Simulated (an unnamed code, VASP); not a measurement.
**Two plane-wave programs on B2SbP**

```
CELL_PARAMETERS angstrom
1.75745 1.04166 5.68706
-1.71070 0.96068 5.68706
-0.04675 -2.00233 5.68706
ATOMIC_POSITIONS crystal
P 0.00120 0.00292 0.00262
Sb 0.50362 0.49428 0.49947
B 0.63357 0.63332 0.63254
B 0.11161 0.11948 0.11537
```

Change from the starting cell: shear_xy strain +4.7%.

Alike in both runs: task single point; functional r2SCAN; k mesh 8 × 8 × 8; occupations fermi-dirac, width 0.02 eV; no spin polarisation.

|  | VASP | unnamed code |
| --- | --- | --- |
| version | VASP 6.6.1 | unnamed code |
| potentials or method | VASP PAW PBE potentials, release 64 (P, Sb, B) | plane waves, PAW |
| plane-wave cutoff (eV) | 520 | 500 |
| valence electrons in the cell | 16 | 26 |

|  | VASP | unnamed code | unnamed code less VASP |
| --- | --- | --- | --- |
| pressure (GPa) | 0.4 | 0.2 | -0.23 |
| traceless stress, the component that is largest in VASP (GPa) | -5.47 | -5.47 | +0.001 |
| rms of the force components (eV/Å) | 0.035 | 0.001 | -0.0346 |

VASP's potentials were made for PBE, not for r2SCAN. Atom by atom the forces differ by 0.035 eV/Å (rms over components). The functional is the same, so the differences come from potentials, cutoffs and numerics. VASP's potentials hold 16 valence electrons a cell and the unnamed code's 26, so a difference there can come from the potentials and not from the codes.

Spin-orbit coupling is off throughout.
